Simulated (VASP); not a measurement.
# Er (P6_3/mmc) in VASP: notebook, part 2 of 3

VASP 6.6.1. Earlier steps stand in the parts before.

**3. Single point, PBEsol, collinear spin, ferromagnetic start (31.25 Å³/atom)**

This run uses another cell than the first one, of 31.25 Å³/atom.

INCAR reads:

```
SYSTEM = Er
ALGO = Normal ; EDIFF = 1E-6
ENCUT = 520 ; GGA = PS
ISIF = 2 ; ISMEAR = -1
ISPIN = 2 ; LASPH = .TRUE.
LCHARG = .TRUE. ; LELF = .TRUE.
LMAXMIX = 6 ; LORBIT = 11
LREAL = .FALSE. ; LVHAR = .TRUE.
LWAVE = .FALSE. ; MAGMOM = 3 3
NBANDS = 33 ; NELM = 150
PREC = Accurate ; SIGMA = 0.05
```

KPOINTS reads:

```
k-points
0
G
  9 9 5
  0 0 0
```

POSCAR reads:

```
Er
1.0
    3.5823688988      0.0000000000      0.0000000000
   -1.7911844494      3.1024224721      0.0000000000
    0.0000000000      0.0000000000      5.6244037274
Er
2
Direct
    0.6666666667      0.3333333333      0.7500000000
    0.3333333333      0.6666666667      0.2500000000
```

Potentials or basis: VASP PAW PBE potentials, release 64 (Er).

Run with:

```
cat potpaw_PBE.64/Er/POTCAR > POTCAR
mpirun -np 1 vasp_std > vasp.out
```

OUTCAR:

```text
SYSTEM = Er
   EDIFF = 1E-6
   ENCUT = 520
   GGA = PS
   ISIF = 2
   ISMEAR = -1
   ISPIN = 2
   LASPH = .TRUE.
   LORBIT = 11
   LREAL = .FALSE.
   NELM = 150
   PREC = Accurate

 ion  position               nearest neighbor table
   1  0.667  0.333  0.750-   2 3.49   2 3.49   2 3.49   2 3.49   2 3.49   2 3.49
   2  0.333  0.667  0.250-   1 3.49   1 3.49   1 3.49   1 3.49   1 3.49   1 3.49

  LATTYP: Found a hexagonal cell.
 ALAT       =     3.5823688988
 C/A-ratio  =     1.5700236035

  Lattice vectors:

 A1 = (   3.5823688988,   0.0000000000,   0.0000000000)
 A2 = (  -1.7911844494,   3.1024224721,   0.0000000000)
 A3 = (   0.0000000000,   0.0000000000,   5.6244037274)

Analysis of symmetry for initial positions (statically):
=====================================================================
 Subroutine PRICEL returns:
 Original cell was already a primitive cell.

 Routine SETGRP: Setting up the symmetry group for a
 hexagonal supercell.

 Subroutine GETGRP returns: Found 24 space group operations
 (whereof 12 operations were pure point group operations)
 out of a pool of 24 trial point group operations.

The static configuration has the point symmetry D_3d.
 The point group associated with its full space group is D_6h.

Analysis of symmetry for dynamics (positions and initial velocities):
=====================================================================
 Subroutine PRICEL returns:
 Original cell was already a primitive cell.

 Routine SETGRP: Setting up the symmetry group for a
 hexagonal supercell.

 Subroutine GETGRP returns: Found 24 space group operations
 (whereof 12 operations were pure point group operations)
 out of a pool of 24 trial point group operations.

The dynamic configuration has the point symmetry D_3d.
 The point group associated with its full space group is D_6h.

Analysis of structural, dynamic, and magnetic symmetry:
[... 147 lines left out ...]
 NGX is ok and might be reduce to    28

 number of electron      43.9999994 magnetization       4.5930180

 Free energy of the ion-electron system (eV)
  ---------------------------------------------------
  ext. energy  EPLUGINS =         0.00000000
  ---------------------------------------------------
  free energy    TOTEN  =       -10.62525332 eV

  energy without entropy =      -10.46578488  energy(sigma->0) =      -10.54551910

 E-fermi :   2.2113     XC(G=0): -10.2443

 val. band max:        2.2108193833   @ k =   0.2222   0.1111   0.2000
 cond. band min:       2.2114135847   @ k =   0.4444   0.0000   0.0000
 fundamental gap:      0.0005942015
 Fermi energy:         2.2112982821

 spin component 1

 k-point     1 :       0.0000    0.0000    0.0000
  band No.  band energies     occupation
      1     -47.0929      1.00000
      2     -47.0423      1.00000
      3     -21.5362      1.00000
      4     -20.9914      1.00000
      5     -20.9914      1.00000
      6     -20.8912      1.00000
[... 853 lines left out ...]
     32       8.1209      0.00000
     33       8.5315      0.00000

 [... further k-points ...]

 spin component 2

 k-point     1 :       0.0000    0.0000    0.0000
  band No.  band energies     occupation
      1     -46.0564      1.00000
      2     -46.0007      1.00000
      3     -20.8555      1.00000
      4     -20.2739      1.00000
      5     -20.2739      1.00000
      6     -20.1655      1.00000
[... 853 lines left out ...]
     32       8.2900      0.00000
     33       8.7343      0.00000

 [... further k-points ...]
[... 5 lines left out ...]
  --------------------------------------------------------------------------------------
  -------------------------------------------------------------------------------------
  Total       -0.3883410     -0.3883410      0.1831374      0.0000000      0.0000000      0.0000000
  in kB       -9.9535068     -9.9535068      4.6939656      0.0000000      0.0000000      0.0000000
  external PRESSURE =      -5.0710160 kB  Pullay stress =       0.0000000 kB

 VOLUME and BASIS-vectors are now :
 -----------------------------------------------------------------------------
  energy-cutoff  :      520.00
  volume of cell :       62.51
      direct lattice vectors                 reciprocal lattice vectors
     3.582368899  0.000000000  0.000000000     0.279144898  0.161164382  0.000000000
    -1.791184449  3.102422472  0.000000000     0.000000000  0.322328764  0.000000000
     0.000000000  0.000000000  5.624403727     0.000000000  0.000000000  0.177796625

 POSITION                                       TOTAL-FORCE (eV/Angst)
 -----------------------------------------------------------------------------------
      1.79118      1.03414      4.21830        -0.000000      0.000000     -0.000000
     -0.00000      2.06828      1.40610         0.000000      0.000000      0.000000
 -----------------------------------------------------------------------------------
    total drift:                               -0.000000      0.000000     -0.000000

  FREE ENERGIE OF THE ION-ELECTRON SYSTEM (eV)
  ---------------------------------------------------
  free  energy   TOTEN  =       -10.6252533152 eV

  energy  without entropy=      -10.4657848765  energy(sigma->0) =      -10.54551910

 total charge

# of ion       s       p       d       f       tot
--------------------------------------------------
    1        2.139   5.741   0.385  11.369  19.635
    2        2.139   5.741   0.385  11.369  19.635
--------------------------------------------------
tot          4.278  11.482   0.771  22.738  39.269

 magnetization (x)

# of ion       s       p       d       f       tot
--------------------------------------------------
    1        0.003  -0.026  -0.019   2.417   2.375
    2        0.003  -0.026  -0.019   2.417   2.375
--------------------------------------------------
tot          0.005  -0.052  -0.037   4.835   4.750
```

OSZICAR:

```text
N       E                     dE             d eps       ncg     rms          rms(c)
DAV:   1     0.405402045897E+03    0.40540E+03   -0.13017E+04  7197   0.780E+03
DAV:   2     0.890588420209E+02   -0.31634E+03   -0.27769E+03  8080   0.102E+03
DAV:   3     0.834360619608E+01   -0.80715E+02   -0.77292E+02  7460   0.251E+02
[... 45 lines left out ...]
DAV:  49    -0.106252482957E+02   -0.76501E-05   -0.34685E-05  8301   0.933E-02    0.332E-01
DAV:  50    -0.106252521160E+02   -0.38203E-05   -0.27580E-05  6236   0.662E-02    0.226E-01
DAV:  51    -0.106252512649E+02    0.85110E-06   -0.16304E-05  7620   0.846E-02    0.203E-01
DAV:  52    -0.106252532298E+02   -0.19648E-05   -0.24385E-06  4958   0.405E-02    0.164E-01
DAV:  53    -0.106252533152E+02   -0.85447E-07   -0.96810E-07  2889   0.176E-02
   1 F= -.10625253E+02 E0= -.10545519E+02  d E =-.159468E+00  mag=     4.5927
```

stdout:

```text
POSCAR found type information on POSCAR Er
 POSCAR found :  1 types and       2 ions
 scaLAPACK will be used
 -----------------------------------------------------------------------------
|                                                                             |
|                                                                             |
|     You enforced a specific xc type in the INCAR file but a different       |
|     I HOPE YOU KNOW WHAT YOU ARE DOING!                                     |
|                                                                             |
 -----------------------------------------------------------------------------

 LDA part: xc-table for (Slater+PW92), standard interpolation
 POSCAR, INCAR and KPOINTS ok, starting setup
 FFT: planning ... GRIDC
 FFT: planning ... GRID_SOFT
 FFT: planning ... GRID
 WAVECAR not read
 entering main loop
```

Run time: 8.7 min. Hardware: 1 thread of Intel Xeon Platinum 8488C (Sapphire Rapids), shared host; peak memory 0.29 GiB.

What came out:

```
Free energy                                           : -10.6253 eV
Pressure                                              : -0.5 GPa
Net moment                                            : 4.59 μB per cell
Site moments                                          : Er +2.38 μB
Valence electrons inside the program's atomic spheres : Er 19.64
```

Levels at points of the mesh, in eV from the Fermi level:
Spin up:
| k point | band 21 | band 22 | band 23 | band 24 | band 25 | band 26 | band 27 | band 28 |
| --- | --- | --- | --- | --- | --- | --- | --- | --- |
| (0.00, 0.00, 0.00) | -1.68 | -1.68 | -1.66 | -1.66 | 1.29 | 2.54 | 2.54 | 2.90 |
Spin down:
```tsv
k point	band 16	band 17	band 18	band 19	band 20	band 21	band 22	band 23	band 24	band 25
(0.00, 0.00, 0.00)	-0.39	-0.07	-0.07	-0.03	-0.03	-0.02	0.04	0.14	0.22	1.42
```

Caveat: the magnetic or orbital state may not be the lowest; the PAW data sets were made with another functional, which shifts forces and pressure a little; spin-orbit coupling is left out, which moves the levels of the heavy elements; semilocal functionals describe open f shells poorly, which spoils levels, moments and volumes. The state reached can hang on the start; a lower one may exist.

(Continued in part 3 of 3.)
